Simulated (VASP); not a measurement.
A run of VASP 6.6.1 is set up as follows.

INCAR

```
PREC     = Accurate       # precision mode
ENCUT    = 400            # plane-wave cutoff, eV
EDIFF    = 1E-6           # SCF threshold, eV
ISMEAR   = 0              # smearing method
SIGMA    = 0.1            # smearing width, eV
LREAL    = False          # projectors in reciprocal space
LASPH    = True           # aspherical terms in the spheres
NELM     = 120            # most SCF steps
ALGO     = Normal         # electronic algorithm
ISIF     = 2              # what is computed and relaxed
LWAVE    = False          # write WAVECAR
LCHARG   = False          # write CHGCAR
GGA      = PE             # functional
NBANDS   = 12             # bands
GGA_COMPAT= False
```

KPOINTS

```
regular mesh
0
Gamma
  6 6 6
```

File POSCAR:

```
Zn
1.0
    5.9164900000      0.0000000000      0.0000000000
    0.0000000000      5.9164900000      0.0000000000
   -2.9582450000     -2.9582450000      6.2697550000
Zn
1
Direct
    0.0000000000      0.0000000000      0.0000000000
```

Potentials or basis: VASP PAW PBE potentials, release 64 (Zn).

Launch:

```console
$ cat potpaw_PBE.64/Zn/POTCAR > POTCAR
$ mpirun -np 1 vasp_std > vasp.out
```

(1) Predict the band gap on the k mesh.

(2) Predict the pressure.

## Answers

(1) 4.07 eV (least direct gap 4.18 eV).

(2) -0.1 GPa.

Timing: the PBE single point behind this needed 20 s (wall time) on one MPI rank of Intel Xeon Platinum 8375C (Ice Lake). The host was shared with other jobs.
